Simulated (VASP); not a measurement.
# WS2 (n.pb) in VASP: single point with PBEsol

Aim: the single point of WS2 (n.pb) with PBEsol.

Everything below comes from runs of VASP 6.6.1. Logs are shortened: lines on timing, memory, paths and dates and some standing lists are left out, and cuts for length are marked.

**1. The cell of the first run**

The cell holds a slab with vacuum, 3 atoms: a = 3.146 Å, b = 3.146 Å, c = 25.328 Å, α = 90.00°, β = 90.00°, γ = 120.00°.

**2. Single point, PBEsol**

INCAR reads:

```
SYSTEM = WS2
PREC = Accurate
ENCUT = 400
EDIFF = 1E-6
ISMEAR = 0
SIGMA = 0.04
LREAL = .False.
LASPH = .True.
NELM = 120
ALGO = Normal
ISIF = 2
LWAVE = .False.
LCHARG = .False.
LDIPOL = .True.
IDIPOL = 3
DIPOL = 0.5 0.5 0.605
GGA = PS
NBANDS = 20
GGA_COMPAT = .False.
NELMDL = -8
```

KPOINTS reads:

```
Automatic mesh
0
Gamma
  12 12 1
  0 0 0
```

POSCAR reads:

```
WS2
1.0
    3.1458461128      0.0000000000      0.0000000000
   -1.5729230564      2.7243826501      0.0000000000
    0.0000000000      0.0000000000     25.3284903969
S W
2 1
Direct
    0.3333333333      0.6666666667      0.5399103423
    0.3333333333      0.6666666667      0.6676523803
    0.6666666667      0.3333333333      0.6065649219
```

Potentials or basis: VASP PAW PBE potentials, release 64 (S, W_sv).

The run is started by

```
> cat potpaw_PBE.64/S/POTCAR potpaw_PBE.64/W_sv/POTCAR > POTCAR
> mpirun -np 1 vasp_std > vasp.out
```

OUTCAR:

```text
SYSTEM = WS2
   PREC = Accurate
   ENCUT = 400
   EDIFF = 1E-6
   ISMEAR = 0
   LREAL = .False.
   LASPH = .True.
   NELM = 120
   ISIF = 2
   GGA = PS
   NELMDL = -8

 ion  position               nearest neighbor table
   1  0.333  0.667  0.540-   3 2.48   3 2.48   3 2.48
   2  0.333  0.667  0.668-   3 2.39   3 2.39   3 2.39
   3  0.667  0.333  0.607-   2 2.39   2 2.39   2 2.39   1 2.48   1 2.48   1 2.48

  LATTYP: Found a hexagonal cell.
 ALAT       =     3.1458461128
 C/A-ratio  =     8.0514079484

  Lattice vectors:

 A1 = (   3.1458461128,   0.0000000000,   0.0000000000)
 A2 = (  -1.5729230564,   2.7243826501,   0.0000000000)
 A3 = (   0.0000000000,   0.0000000000,  25.3284903969)

Analysis of symmetry for initial positions (statically):
=====================================================================
 Subroutine PRICEL returns:
 Original cell was already a primitive cell.

 Routine SETGRP: Setting up the symmetry group for a
 hexagonal supercell.

 Subroutine GETGRP returns: Found  6 space group operations
 (whereof  6 operations were pure point group operations)
 out of a pool of 24 trial point group operations.

The static configuration has the point symmetry C_3v.

Analysis of symmetry for dynamics (positions and initial velocities):
=====================================================================
 Subroutine PRICEL returns:
 Original cell was already a primitive cell.

 Routine SETGRP: Setting up the symmetry group for a
 hexagonal supercell.

 Subroutine GETGRP returns: Found  6 space group operations
 (whereof  6 operations were pure point group operations)
 out of a pool of 24 trial point group operations.

The dynamic configuration has the point symmetry C_3v.

 Subroutine INISYM returns: Found  6 space group operations
 (whereof  6 operations are pure point group operations),
 and found     1 'primitive' translations

----------------------------------------------------------------------------------------

                                     Primitive cell

  volume of cell :     217.0775

  direct lattice vectors                    reciprocal lattice vectors
     3.145846113  0.000000000  0.000000000     0.317879503  0.183527817  0.000000000
    -1.572923056  2.724382650  0.000000000     0.000000000  0.367055634  0.000000000
     0.000000000  0.000000000 25.328490397     0.000000000  0.000000000  0.039481232

  length of vectors
     3.145846113  3.145846113 25.328490397     0.367055634  0.367055634  0.039481232

  position of ions in fractional coordinates (direct lattice)
     0.333333333  0.666666667  0.539910342
     0.333333333  0.666666667  0.667652380
     0.666666667  0.333333333  0.606564922

  ion indices of the primitive-cell ions
   primitive index   ion index
                 1           1
                 2           2
                 3           3

----------------------------------------------------------------------------------------

 KPOINTS: Automatic mesh

Automatic generation of k-mesh.
 Grid dimensions read from file:
 generate k-points for:   12   12    1

 Generating k-lattice:

  Cartesian coordinates                     Fractional coordinates (reciprocal lattice)
     0.026489959  0.015293985  0.000000000     0.083333333 -0.000000000  0.000000000
     0.000000000  0.030587969  0.000000000     0.000000000  0.083333333  0.000000000
     0.000000000  0.000000000  0.039481232     0.000000000  0.000000000  1.000000000

  Length of vectors
     0.030587969  0.030587969  0.039481232

  Shift w.r.t. Gamma in fractional coordinates (k-lattice)
     0.000000000  0.000000000  0.000000000

 Subroutine IBZKPT returns following result:
 ===========================================

 Found     19 irreducible k-points:

 Following reciprocal coordinates:
            Coordinates               Weight
  0.000000  0.000000  0.000000      1.000000
  0.083333  0.000000  0.000000      6.000000
  0.166667  0.000000  0.000000      6.000000
  0.250000  0.000000  0.000000      6.000000
  0.333333  0.000000  0.000000      6.000000
  0.416667  0.000000  0.000000      6.000000
[... 11 lines left out ...]
  0.333333  0.250000  0.000000     12.000000
  0.333333  0.333333  0.000000      2.000000
   k-points           NKPTS =     19   k-points in BZ     NKDIM =     19   number of bands    NBANDS=     20
   number of dos      NEDOS =    301   number of ions     NIONS =      3
   total plane-waves  NPLWV =  96768
   dimension x,y,z NGX =    24 NGY =   24 NGZ =  168
   dimension x,y,z NGXF=    48 NGYF=   48 NGZF=  336
   ions per type =               2   1
   NGX,Y,Z   is equivalent  to a cutoff of  12.68, 12.68, 11.03 a.u.
   NGXF,Y,Z  is equivalent  to a cutoff of  25.37, 25.37, 22.05 a.u.
 SYSTEM =  WS2
   PREC   = accura    normal or accurate (medium, high low for compatibility)
   ISTART =      0    job   : 0-new  1-cont  2-samecut
   ICHARG =      2    charge: 1-file 2-atom 10-const
   ISPIN  =      1    spin polarized calculation?
   LNONCOLLINEAR =      F non collinear calculations
   LSORBIT =      F    spin-orbit coupling
   LASPH  =      T    aspherical Exc in radial PAW
   ENCUT  =  400.0 eV  29.40 Ry    5.42 a.u.   5.13  5.13 41.30*2*pi/ulx,y,z
   NELM   =    120;   NELMIN=  2; NELMDL= -8     # of ELM steps
   EDIFF  = 0.1E-05   stopping-criterion for ELM
   LREAL  =      F    real-space projection
   EDIFFG = 0.1E-04   stopping-criterion for IOM
   NSW    =      0    number of steps for IOM
   IBRION =     -1    ionic relax: 0-MD 1-quasi-New 2-CG
   NFREE  =      0    steps in history (QN), initial steepest desc. (CG)
   ISIF   =      2    stress and relaxation
   ISYM   =      2    0-nonsym 1-usesym 2-fastsym
   POTIM  = 0.5000    time-step for ionic-motion
   TEBEG  =    0.0;   TEEND  =   0.0 temperature during run
   PSTRESS=    0.0 pullay stress
   NELECT =      26.0000    total number of electrons
   NUPDOWN=      -1.0000    fix difference up-down
   EMIN   =  10.00;   EMAX   =-10.00  energy-range for DOS
   EFERMI =   0.00;   METHOD = LEGACY
   ISMEAR =     0;   SIGMA  =   0.04  broadening in eV -4-tet -1-fermi 0-gaus
   EFERMI_NEDOS =   21; number of points for ismear=-14 and -15
   IALGO  =     38    algorithm
   IMIX   =      4    mixing-type and parameters
     AMIX     =   0.40;   BMIX     =  1.00
     AMIX_MAG =   1.60;   BMIX_MAG =  1.00
  volume/ion in A,a.u.               =      72.36       488.30
  Fermi-wavevector in a.u.,A,eV,Ry     =   0.806977  1.524965  8.860268  0.651211
  Thomas-Fermi vector in A             =   1.915510
   LORBIT       =      0    0 simple, 1 ext, 2 COOP (PROOUT), +10 PAW based schemes
   GGA     = PS    functional components
   LHFCALC =     F    Hartree Fock is set to
   AEXX    =    0.0000 exact exchange contribution
   IVDW    =     0    specifies the selected vdW correction
   LEPSILON=     F    determine dielectric tensor
   LRPA    =     F    only Hartree local field effects (RPA)
 non-spin polarized calculation
 Gauss-broadening in eV      SIGMA  =   0.04
  energy-cutoff  :      400.00
  volume of cell :      217.08
 maximum number of plane-waves:      3962
 NGX is ok and might be reduce to    24
   NGX = 11   NGY = 11   NGZ = 83

 dipolmoment           0.000000      0.000000     -0.005945 electrons x Angstroem

 number of electron      25.9999995 magnetization

 dipolmoment           0.000000      0.000000      0.002463 electrons x Angstroem

 Free energy of the ion-electron system (eV)
  ---------------------------------------------------
  ext. energy  EPLUGINS =         0.00000000
  ---------------------------------------------------
  free energy    TOTEN  =       -25.12499354 eV

  energy without entropy =      -25.12499354  energy(sigma->0) =      -25.12499354

 E-fermi :  -2.2147     XC(G=0):  -3.1241

 val. band max:       -2.6156195089   @ k =   0.3333   0.3333   0.0000
 cond. band min:      -0.8257638617   @ k =   0.1667   0.1667   0.0000
 fundamental gap:      1.7898556472
 Fermi energy:        -2.2147222491

 k-point     1 :       0.0000    0.0000    0.0000
  band No.  band energies     occupation
      1     -76.5854      2.00000
      2     -40.8408      2.00000
      3     -40.6356      2.00000
      4     -40.6356      2.00000
      5     -17.3341      2.00000
      6     -15.8115      2.00000
[... 12 lines left out ...]
     19       2.7640      0.00000
     20       3.0328      0.00000

 k-point     2 :       0.0833    0.0000    0.0000
  band No.  band energies     occupation
      1     -76.5840      2.00000
      2     -40.8364      2.00000
      3     -40.6610      2.00000
      4     -40.6415      2.00000
      5     -17.2163      2.00000
      6     -15.7608      2.00000
[... 12 lines left out ...]
     19       2.9098      0.00000
     20       3.2815      0.00000

 k-point     3 :       0.1667    0.0000    0.0000
  band No.  band energies     occupation
      1     -76.5805      2.00000
      2     -40.8241      2.00000
      3     -40.7297      2.00000
      4     -40.6576      2.00000
      5     -16.8804      2.00000
      6     -15.6155      2.00000
[... 12 lines left out ...]
     19       3.3240      0.00000
     20       3.7561      0.00000

 k-point     4 :       0.2500    0.0000    0.0000
  band No.  band energies     occupation
      1     -76.5756      2.00000
      2     -40.8235      2.00000
      3     -40.8063      2.00000
      4     -40.6795      2.00000
      5     -16.3809      2.00000
      6     -15.3976      2.00000
[... 314 lines left out ...]
 k-point    18 :       0.3333    0.2500    0.0000
  band No.  band energies     occupation
      1     -76.5639      2.00000
      2     -40.9403      2.00000
      3     -40.8308      2.00000
      4     -40.7671      2.00000
      5     -14.9944      2.00000
      6     -14.6163      2.00000
[... 12 lines left out ...]
     19       5.1231      0.00000
     20       6.5138      0.00000

 k-point    19 :       0.3333    0.3333    0.0000
  band No.  band energies     occupation
      1     -76.5633      2.00000
      2     -40.9095      2.00000
      3     -40.8771      2.00000
      4     -40.7648      2.00000
      5     -14.9200      2.00000
      6     -14.5395      2.00000
[... 12 lines left out ...]
     19       4.5741      0.00000
     20       6.7159      0.00000

------------------------ aborting loop because EDIFF is reached ----------------------------------------

 vacuum level on the upper side and lower side of the slab       (xc-potential included)         0.016        -0.035

  FORCE on cell =-STRESS in cart. coord.  units (eV):
  Direction    XX          YY          ZZ          XY          YZ          ZX
  --------------------------------------------------------------------------------------
  -------------------------------------------------------------------------------------
  Total       -0.8984937     -0.8984937     -2.9644999     -0.0000000     -0.0000000     -0.0000000
  in kB       -6.6314841     -6.6314841    -21.8799908     -0.0000000     -0.0000000     -0.0000000
  external PRESSURE =     -11.7143197 kB  Pullay stress =       0.0000000 kB

 VOLUME and BASIS-vectors are now :
 -----------------------------------------------------------------------------
  energy-cutoff  :      400.00
  volume of cell :      217.08
      direct lattice vectors                 reciprocal lattice vectors
     3.145846113  0.000000000  0.000000000     0.317879503  0.183527817  0.000000000
    -1.572923056  2.724382650  0.000000000     0.000000000  0.367055634  0.000000000
     0.000000000  0.000000000 25.328490397     0.000000000  0.000000000  0.039481232

 POSITION                                       TOTAL-FORCE (eV/Angst)
 -----------------------------------------------------------------------------------
     -0.00000      1.81626     13.67511         0.000000      0.000000      1.912490
     -0.00000      1.81626     16.91063        -0.000000     -0.000000      0.187128
      1.57292      0.90813     15.36337         0.000000      0.000000     -2.099617
 -----------------------------------------------------------------------------------
    total drift:                                0.000000     -0.000000     -0.000384

  FREE ENERGIE OF THE ION-ELECTRON SYSTEM (eV)
  ---------------------------------------------------
  free  energy   TOTEN  =       -25.1249935413 eV

  energy  without entropy=      -25.1249935413  energy(sigma->0) =      -25.12499354

 vacuum level on the upper side and lower side of the slab         3.059         3.006
```

Wall time 68 s (1 thread of Intel Xeon 6975P-C (Granite Rapids), shared host); peak memory 0.3 GiB.

What came out:

| Property | Result |
| --- | --- |
| Free energy | -25.1250 eV |
| Largest force | 2.100 eV/Å |
| Band gap on the k mesh | 1.79 eV, indirect (least direct gap 2.07 eV) |

Forces in eV/Å, atoms in the order of the input:
```
S    0.000  0.000  1.912
S    0.000  0.000  0.187
W    0.000  0.000 -2.100
```

Levels at points of the mesh, in eV from the valence-band top:
```tsv
k point	band 11	band 12	band 13	band 14	band 15	band 16
(0.00, 0.00, 0.00)	-1.28	-1.28	-0.26	2.76	2.76	3.22
(0.50, 0.00, 0.00)	-2.31	-1.01	-0.97	3.04	3.28	3.94
```

Caveat: the PAW data sets were made with another functional, which shifts forces and pressure a little; spin-orbit coupling is left out, which moves the levels of the heavy elements.
